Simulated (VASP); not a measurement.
BaTiO3: single point with PBE

Crystal: BaTiO3.

```
Ba Ti O
1.0
     2.78107    1.60565    2.27232
    -2.78107    1.60565    2.27232
     0.00000   -3.21130    2.27232
Ba Ti O
1 1 3
Cartesian
  0.0000 0.0000 -0.0118
  0.0000 0.0000 3.4370
  0.0000 -1.5998 4.4907
  -1.3855 0.7999 4.4907
  1.3855 0.7999 4.4907
```

- Program: VASP 6.6.1
- Task: single point
- Functional: PBE
- Potentials or basis: VASP PAW PBE potentials, release 64 (Ba_sv, Ti_sv, O_h)
- Cutoff: 1340 eV
- k mesh: 6 × 6 × 6
- Occupations: gaussian, width 0.02 eV
- Spin: no spin polarisation
- Dipole correction: no
- Further INCAR settings: ALGO = Normal; EDIFF = 1e-06; NBANDS = 28

- Pressure: 14.6 GPa
- Largest force: 0.022 eV/Å
- Band gap on the k mesh: 1.99 eV (least direct gap 2.13 eV)

Forces on the atoms (eV/Å):
```
Ba   0.000  0.000 -0.022
Ti   0.000  0.000 -0.008
O    0.000 -0.001  0.010
O   -0.001  0.001  0.010
O    0.001  0.001  0.010
```

Levels at points of the mesh, in eV from the valence-band top:
| k point | band 18 | band 19 | band 20 | band 21 | band 22 | band 23 |
| --- | --- | --- | --- | --- | --- | --- |
| (0.00, 0.00, 0.00) | -0.19 | -0.15 | -0.15 | 1.99 | 1.99 | 2.03 |
| (0.50, 0.00, 0.00) | -1.82 | -0.76 | -0.73 | 2.17 | 3.81 | 3.83 |
| (0.50, 0.50, 0.00) | -0.84 | -0.83 | -0.10 | 3.83 | 3.84 | 4.25 |
| (0.50, 0.50, 0.50) | 0.00 | 0.00 | 0.00 | 4.52 | 4.55 | 4.55 |

Wall time 110 s on 1 thread of Intel(R) Xeon(R) 6975P-C (Granite Rapids), with other jobs on the host, peak memory 0.48 GiB.

Caveat: the cell stands under pressure; spin-orbit coupling is left out, which moves the levels of the heavy elements. A k mesh can miss the band edges.
